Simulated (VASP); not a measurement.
# C in VASP: notebook

The runs below take C through relaxation of cell and atoms, single point, with PBE+D4.

Program: VASP 6.6.1. These are calculated values, not measurements. Logs are shortened: lines on timing, memory, paths and dates and some standing lists are left out, and cuts for length are marked.

## 1. The cell of the first run

The structure is hexagonal, space group P6_3mc (No. 186). Conventional cell: a = 2.470 Å, b = 2.470 Å, c = 6.790 Å, α = 90.00°, β = 90.00°, γ = 120.00°. C (site symmetry 3m) has 3 C at 1.43 Å within 1.9 Å. Within 1.9 Å of C (site symmetry 3m) lie 3 C at 1.43 Å.

## 2. Relaxation of cell and atoms, PBE+D4

Input file INCAR:

```
SYSTEM = C
PREC = Accurate ; ENCUT = 600
EDIFF = 1E-7 ; ISMEAR = 0
SIGMA = 0.1 ; LREAL = .False.
LASPH = .True. ; NELM = 120
ALGO = Normal ; ISIF = 3
LWAVE = .False. ; LCHARG = .False.
GGA = PE ; IVDW = 13
IBRION = 2 ; NSW = 80
EDIFFG = -0.05 ; GGA_COMPAT = .False.
NELMIN = 4
```

Input file KPOINTS:

```
regular mesh
0
Gamma
  10 10 3
  0 0 0
```

Input file POSCAR:

```
C
1.0
    2.4700000000      0.0000000000      0.0000000000
   -1.2350000000      2.1390830000      0.0000000000
    0.0000000000      0.0000000000      6.7900000000
C
4
Direct
    0.0000000000      0.0000000000      0.0000000000
    0.0000000000      0.0000000000      0.5000000000
    0.3333333333      0.6666666667      0.0050000000
    0.6666666667      0.3333333333      0.5050000000
```

Potentials or basis: VASP PAW PBE potentials, release 64 (C).

Launch:

```
cat potpaw_PBE.64/C/POTCAR > POTCAR
mpirun -np 1 vasp_std > vasp.out
```

OUTCAR:

```text
SYSTEM = C
   PREC = Accurate
   ENCUT = 600
   EDIFF = 1E-7
   ISMEAR = 0
   LREAL = .False.
   LASPH = .True.
   NELM = 120
   ISIF = 3
   GGA = PE
   IVDW = 13
   IBRION = 2
   NSW = 80
   EDIFFG = -0.05
   NELMIN = 4

 ion  position               nearest neighbor table
   1  0.000  0.000  0.000-   3 1.43   3 1.43   3 1.43
   2  0.000  0.000  0.500-   4 1.43   4 1.43   4 1.43
   3  0.333  0.667  0.005-   1 1.43   1 1.43   1 1.43
   4  0.667  0.333  0.505-   2 1.43   2 1.43   2 1.43

  LATTYP: Found a hexagonal cell.
 ALAT       =     2.4700000000
 C/A-ratio  =     2.7489878543

  Lattice vectors:

 A1 = (   2.4700000000,   0.0000000000,   0.0000000000)
 A2 = (  -1.2350000000,   2.1390830000,   0.0000000000)
 A3 = (   0.0000000000,   0.0000000000,   6.7900000000)

Analysis of symmetry for initial positions (statically):
=====================================================================
 Subroutine PRICEL returns:
 Original cell was already a primitive cell.

 Routine SETGRP: Setting up the symmetry group for a
 hexagonal supercell.

 Subroutine GETGRP returns: Found 12 space group operations
 (whereof  6 operations were pure point group operations)
 out of a pool of 24 trial point group operations.

The static configuration has the point symmetry C_3v.
 The point group associated with its full space group is C_6v.

Analysis of symmetry for dynamics (positions and initial velocities):
=====================================================================
 Subroutine PRICEL returns:
 Original cell was already a primitive cell.

 Routine SETGRP: Setting up the symmetry group for a
 hexagonal supercell.

 Subroutine GETGRP returns: Found 12 space group operations
 (whereof  6 operations were pure point group operations)
 out of a pool of 24 trial point group operations.

The dynamic configuration has the point symmetry C_3v.
 The point group associated with its full space group is C_6v.

 Subroutine INISYM returns: Found 12 space group operations
 (whereof  6 operations are pure point group operations),
 and found     1 'primitive' translations

----------------------------------------------------------------------------------------

                                     Primitive cell

  volume of cell :      35.8752

  direct lattice vectors                    reciprocal lattice vectors
     2.470000000  0.000000000  0.000000000     0.404858300  0.233745021  0.000000000
    -1.235000000  2.139083000  0.000000000     0.000000000  0.467490041  0.000000000
     0.000000000  0.000000000  6.790000000     0.000000000  0.000000000  0.147275405

  length of vectors
[... 84 lines left out ...]
   ENCUT  =  600.0 eV  44.10 Ry    6.64 a.u.   4.93  4.93 13.56*2*pi/ulx,y,z
   NELM   =    120;   NELMIN=  4; NELMDL= -5     # of ELM steps
   EDIFF  = 0.1E-06   stopping-criterion for ELM
   LREAL  =      F    real-space projection
   EDIFFG = -.5E-01   stopping-criterion for IOM
   NSW    =     80    number of steps for IOM
   IBRION =      2    ionic relax: 0-MD 1-quasi-New 2-CG
   NFREE  =      1    steps in history (QN), initial steepest desc. (CG)
   ISIF   =      3    stress and relaxation
   ISYM   =      2    0-nonsym 1-usesym 2-fastsym
   POTIM  = 0.5000    time-step for ionic-motion
   TEBEG  =    0.0;   TEEND  =   0.0 temperature during run
   PSTRESS=    0.0 pullay stress
   NELECT =      16.0000    total number of electrons
   NUPDOWN=      -1.0000    fix difference up-down
   EMIN   =  10.00;   EMAX   =-10.00  energy-range for DOS
   EFERMI =   0.00;   METHOD = LEGACY
   ISMEAR =     0;   SIGMA  =   0.10  broadening in eV -4-tet -1-fermi 0-gaus
   EFERMI_NEDOS =   21; number of points for ismear=-14 and -15
   IALGO  =     38    algorithm
   IMIX   =      4    mixing-type and parameters
     AMIX     =   0.40;   BMIX     =  1.00
     AMIX_MAG =   1.60;   BMIX_MAG =  1.00
  volume/ion in A,a.u.               =       8.97        60.52
  Fermi-wavevector in a.u.,A,eV,Ry     =   1.250787  2.363645 21.285882  1.564468
  Thomas-Fermi vector in A             =   2.384765
   LORBIT       =      0    0 simple, 1 ext, 2 COOP (PROOUT), +10 PAW based schemes
   GGA     = PE    functional components
   LHFCALC =     F    Hartree Fock is set to
   AEXX    =    0.0000 exact exchange contribution
   IVDW    =    13    specifies the selected vdW correction
   LEPSILON=     F    determine dielectric tensor
   LRPA    =     F    only Hartree local field effects (RPA)
 conjugate gradient relaxation of ions
 non-spin polarized calculation
 Gauss-broadening in eV      SIGMA  =   0.10
  energy-cutoff  :      600.00
  volume of cell :       35.88
 maximum number of plane-waves:      1224
 NGX is ok and might be reduce to    20

--------------------------------------- Ionic step        1  -------------------------------------------

 number of electron      16.0000001 magnetization

 Free energy of the ion-electron system (eV)
  ---------------------------------------------------
  ext. energy  EPLUGINS =         0.00000000
  ---------------------------------------------------
  free energy    TOTEN  =       -36.84983865 eV

  energy without entropy =      -36.84983865  energy(sigma->0) =      -36.84983865

------------------------ aborting loop because EDIFF is reached ----------------------------------------

  DFT-D4 for vdW energy calculation

  Edisp (eV):   -0.68876
[... 159 lines left out ...]
--------------------------------------- Ionic step        5  -------------------------------------------

 number of electron      16.0000000 magnetization

 Free energy of the ion-electron system (eV)
  ---------------------------------------------------
  ext. energy  EPLUGINS =         0.00000000
  ---------------------------------------------------
  free energy    TOTEN  =       -36.86702845 eV

  energy without entropy =      -36.86702845  energy(sigma->0) =      -36.86702845

 E-fermi :   4.5833     XC(G=0): -10.2673

 val. band max:        4.0795928322   @ k =   0.3000   0.3000   0.0000
 cond. band min:       5.3581803148   @ k =   0.3000   0.3000   0.0000
 fundamental gap:      1.2785874826
 Fermi energy:         4.5832653583

 k-point     1 :       0.0000    0.0000    0.0000
  band No.  band energies     occupation
      1     -15.0601      2.00000
      2     -14.7827      2.00000
      3      -3.8828      2.00000
      4      -2.0143      2.00000
      5       1.6098      2.00000
      6       1.6098      2.00000
      7       1.6263      2.00000
      8       1.6263      2.00000
      9       8.8136      0.00000
     10      12.9853      0.00000
     11      12.9855      0.00000
     12      13.0328      0.00000
[... 331 lines left out ...]
 k-point    24 :       0.4000    0.1000    0.3333
  band No.  band energies     occupation
      1     -10.2008      2.00000
      2     -10.1069      2.00000
      3      -7.7751      2.00000
      4      -7.7006      2.00000
      5      -2.4800      2.00000
      6      -2.4467      2.00000
      7       1.8462      2.00000
      8       2.3676      2.00000
      9       6.5094      0.00000
     10       6.8992      0.00000
     11      13.0283      0.00000
     12      13.2246      0.00000

 [... further k-points ...]

------------------------ aborting loop because EDIFF is reached ----------------------------------------

  DFT-D4 for vdW energy calculation

  Edisp (eV):   -0.69551
[... 27 lines left out ...]
  FREE ENERGIE OF THE ION-ELECTRON SYSTEM (eV)
  ---------------------------------------------------
  free  energy   TOTEN  =       -37.5625344392 eV

  energy  without entropy=      -37.5625344392  energy(sigma->0) =      -37.56253444

 reached required accuracy - stopping structural energy minimisation
```

OSZICAR:

```text
N       E                     dE             d eps       ncg     rms          rms(c)
DAV:   1     0.558009723097E+02    0.55801E+02   -0.90150E+03   672   0.140E+03
DAV:   2    -0.351294573288E+02   -0.90930E+02   -0.83649E+02   964   0.238E+02
DAV:   3    -0.391164026188E+02   -0.39869E+01   -0.39504E+01   864   0.499E+01
[... 37 lines left out ...]
DAV:   2    -0.368672845173E+02    0.39562E-03   -0.15211E-03   808   0.347E-01    0.994E-02
DAV:   3    -0.368670296353E+02    0.25488E-03   -0.58878E-04   824   0.180E-01    0.122E-02
DAV:   4    -0.368670280616E+02    0.15737E-05   -0.22352E-05   816   0.365E-02    0.639E-03
DAV:   5    -0.368670284205E+02   -0.35894E-06   -0.25619E-06   848   0.134E-02    0.186E-03
DAV:   6    -0.368670284487E+02   -0.28151E-07   -0.89627E-08   588   0.246E-03
   5 F= -.37562534E+02 E0= -.37562534E+02  d E =-.259166E-02
```

Run time: 60 s. Hardware: 1 thread of Intel Xeon 8481C, shared host; peak memory 0.15 GiB.

What came out:

- Free energy: -37.5625 eV
- Relaxed volume: 8.88 Å³/atom
- Relaxed cell: a = 2.460 Å, b = 2.460 Å, c = 6.775 Å, α = 90.00°, β = 90.00°, γ = 120.00°
- Space group after relaxing (to 0.1 Å): P6_3/mmc (No. 194)
- Energy gained by relaxing: 6.0 meV/atom
- Ionic steps: 5
- Pressure after relaxing: -0.3 GPa
- Largest force after relaxing: 0.004 eV/Å
- Dispersion energy per atom: -0.174 eV

Forces in eV/Å, atoms in the order of the input:
```
C    0.000  0.000 -0.004
C    0.000  0.000 -0.004
C    0.000  0.000  0.004
C    0.000  0.000  0.004
```

The path:
```csv
step,energy change (eV),largest force (eV/Å),pressure (GPa),volume (Å³)
1,0.0000,0.5678,-3.51,35.88
2,0.0062,0.3456,7.49,34.86
3,-0.0213,0.1393,1.51,35.40
4,-0.0204,0.1712,-2.41,35.66
5,-0.0239,0.0036,-0.32,35.52
```

Final structure:
```xyz
4
Lattice="2.4604 0.0000 0.0000 -1.2302 2.1308 0.0000 0.0000 0.0000 6.7749" Properties=species:S:1:pos:R:3 pbc="T T T"
C     0.0000    0.0000    0.0170
C     0.0000    0.0000    3.4045
C     0.0000    1.4205    0.0168
C     1.2302    0.7103    3.4043
```

## 3. Single point, PBE+D4

This run uses another cell than the first one, of 8.77 Å³/atom.

Input file INCAR:

```
PREC = Accurate
ENCUT = 600
EDIFF = 1E-6
ISMEAR = 0
SIGMA = 0.1
LREAL = False
LASPH = True
NELM = 120
ALGO = Normal
ISIF = 2
LWAVE = False
LCHARG = False
GGA = PE
IVDW = 13
NBANDS = 16
GGA_COMPAT = False
```

Input file KPOINTS:

```
Automatic mesh
0
Gamma
  10 10 3
```

Input file POSCAR:

```
C
1.0
    2.4598055351      0.0000000000      0.0000000000
   -1.2299027676      2.1302540818      0.0000000000
    0.0000000000      0.0000000000      6.6968210503
C
4
Direct
    0.0000000000      0.0000000000      0.0024943280
    0.0000000000      0.0000000000      0.5024943280
    0.3333333333      0.6666666667      0.0025056720
    0.6666666667      0.3333333333      0.5025056720
```

Potentials or basis: VASP PAW PBE potentials, release 64 (C).

Launch:

```
cat potpaw_PBE.64/C/POTCAR > POTCAR
mpirun -np 1 vasp_std > vasp.out
```

Run time: 31 s. Hardware: 1 thread of Intel Xeon 8481C, shared host; peak memory 0.15 GiB.

It converged, with:

- Free energy: -37.5617 eV
- Pressure: 0.0 GPa
- Dispersion energy per atom: -0.176 eV

Stress tensor (GPa, compression positive):
```
 0.16  0.00  0.00
 0.00  0.16  0.00
 0.00  0.00 -0.38
```
